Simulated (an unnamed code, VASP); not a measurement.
## Two plane-wave programs on WS2

INCAR

```
PREC = Accurate
ENCUT = 520
EDIFF = 1E-6
ISMEAR = -1
SIGMA = 0.02
LREAL = F
LASPH = T
NELM = 100
ALGO = Normal
ISIF = 2
LWAVE = F
LCHARG = T
LDIPOL = T
IDIPOL = 3
DIPOL = 0.5 0.5 0.292
GGA = PE
LELF = T
LVHAR = T
LVACPOTAV = T
NBANDS = 20
```

The input KPOINTS:

```
Automatic mesh
0
Gamma
  12 12 1
```

File POSCAR:

```
WS2
1.0
    3.1803110302      0.0000000000      0.0000000000
   -1.5901555151      2.7542301441      0.0000000000
    0.0000000000      0.0000000000     30.8325707176
W S
1 2
Direct
    0.3333333333      0.6666666667      0.2918991116
    0.6666666667      0.3333333333      0.3424814393
    0.6666666667      0.3333333333      0.2413167839
```

Input for the unnamed code:

```yaml
crystal:
  lattice:
    - [3.1803110302, 0.0, 0.0]
    - [-1.5901555151, 2.7542301441, 0.0]
    - [0.0, 0.0, 30.8325707176]
  atoms:
    - { symbol: W, position: [0.3333333333, 0.6666666667, 0.2918991116] }
    - { symbol: S, position: [0.6666666667, 0.3333333333, 0.3424814393] }
    - { symbol: S, position: [0.6666666667, 0.3333333333, 0.2413167839] }
  periodic: [true, true, false]
kpoints:
  mp_grid: { grid: [12, 12, 1] }
  band_path:
    path: [[0.0, 0.0, 0.0], [0.5, 0.0, 0.0], [0.3333333333, 0.3333333333, 0.0]]
    npoints: 1
hamiltonian:
  xc: pbe
scf:
  occupations: { method: fermi_dirac, width: 0.02 }
  n_extra_bands: 4
output:
  forces: true
  stress: true
  eigenvalues: true
```

Alike in both runs: task single point; functional PBE; k mesh 12 × 12 × 1; occupations fermi-dirac, width 0.02 eV; no spin polarisation.

|  | VASP | unnamed code |
| --- | --- | --- |
| version | VASP 6.6.1 | unnamed code |
| potentials or method | VASP PAW PBE potentials, release 64 (W_sv, S) | plane waves, PAW |
| plane-wave cutoff (eV) | 520 | 420 |
| valence electrons in the cell | 26 | 26 |

```tsv
	VASP	unnamed code	unnamed code less VASP
gap on the k mesh at the Fermi level (eV)	1.81	1.81	-0.003
rms of the force components (eV/Å)	0.134	0.132	-0.0016
```

Atom by atom the forces differ by 0.002 eV/Å (rms over components).

Spin-orbit coupling is off throughout.

How long it took:

|  | unnamed code | VASP |
| --- | --- | --- |
| wall time | 4 s | not given |
| run on | 2 threads | 1 core |
| processor | AMD EPYC 7R13 (Zen 3) | AMD EPYC 7R13 |
| launch command | `dft run input.yaml --threads 2 --pin off --max-ram 20275MiB --backend cpu --events-out ev --progress --plain --runs-dir out` | `mpirun -np 1 vasp_std > vasp.out` |

Each run was timed once on a host shared with other jobs, which can slow it. A time includes anything else that the run computed. The unnamed code was a development build. These times show the scale of the cost.
